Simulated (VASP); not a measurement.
A run of VASP 6.6.1:

INCAR

```
PREC     = Accurate       # precision mode
ENCUT    = 500            # plane-wave cutoff, eV
EDIFF    = 1E-6           # SCF threshold, eV
ISMEAR   = -1             # smearing method
SIGMA    = 0.02           # smearing width, eV
LREAL    = False          # projectors in reciprocal space
LASPH    = True           # aspherical terms in the spheres
NELM     = 120            # most SCF steps
ALGO     = Normal         # electronic algorithm
ISIF     = 2              # what is computed and relaxed
LWAVE    = False          # write WAVECAR
LCHARG   = True           # write CHGCAR
GGA      = PE             # functional
LELF     = True           # ELF
LVHAR    = True         
NBANDS   = 20             # bands
GGA_COMPAT= False
```

File KPOINTS:

```
Automatic mesh
0
Gamma
  6 6 6
```

POSCAR

```
PbS2
1.0
    1.9156248489      1.1059865221      5.4056713763
   -1.9156248489      1.1059865221      5.4056713763
    0.0000000000     -2.2119730443      5.4056713763
Pb S
1 2
Direct
   -0.0012367131     -0.0012367131     -0.0012367131
    0.4378043362      0.4378043362      0.4378043362
    0.2300990436      0.2300990436      0.2300990436
```

Potentials or basis: VASP PAW PBE potentials, release 64 (Pb_d, S).

The run is started by

```bash
$ cat potpaw_PBE.64/Pb_d/POTCAR potpaw_PBE.64/S/POTCAR > POTCAR
$ mpirun -np 1 vasp_std > vasp.out
```

Hardware: 1 thread of Intel(R) Xeon(R) Processor (Emerald Rapids), with other jobs on the host.

Q: Estimate the wall time of this run.

A: Wall time 89 s on 1 thread of Intel(R) Xeon(R) Processor (Emerald Rapids), on a shared host, peak memory 0.32 GiB. Counts: scf iterations 14, k points 32.
